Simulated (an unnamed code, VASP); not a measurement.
# H in VASP and in the unnamed code

```
H
1.0
     4.15260    0.23041    0.06590
    -1.87676    3.25062   -0.13179
     0.08660   -0.14999    5.26811
H
4
Direct
  0.34414 0.66075 0.15967
  0.65586 0.30554 0.68250
  0.65586 0.35033 0.81750
  0.34414 0.68339 0.34033
```

Alike in both runs: task single point; functional PBE; k mesh 9 × 9 × 6; occupations gaussian, width 0.02 eV; no spin polarisation.

```csv
,VASP,unnamed code
version,VASP 6.6.1,unnamed code
potentials or method,"VASP PAW PBE potentials, release 64 (H)","scalar-relativistic, plane waves, PAW"
plane-wave cutoff (eV),520,420
valence electrons in the cell,4,4
```

The unnamed code gave:

| Quantity | Value |
| --- | --- |
| gap on the k mesh at the Fermi level (eV) | 8.14 |
| least direct gap on the mesh (eV) | 8.19 |
| pressure (GPa) | -2.0 |
| traceless stress, the component that is largest in VASP (GPa) | -4.13 |
| rms of the force components (eV/Å) | 1.640 |

Q: Which values does VASP return?

A: gap on the k mesh at the Fermi level (eV): 8.14; least direct gap on the mesh (eV): 8.19; pressure (GPa): -2.2; traceless stress, the component that is largest in VASP (GPa): -4.15; rms of the force components (eV/Å): 1.639.

Atom by atom the forces differ by 0.006 eV/Å (rms over components). The unnamed code's warnings: near symmetry operations not taken.

Time and hardware:

- unnamed code: 17 s of wall time on 1 thread (processor not recorded), started by `dft run input.yaml --threads 1 --pin off --max-ram 1331MiB --backend cpu --events-out ev --progress --plain --runs-dir out`.

Each run was timed once on a shared host, so it is rough. A run may also have computed things that aren't shown. The unnamed code was a development build.
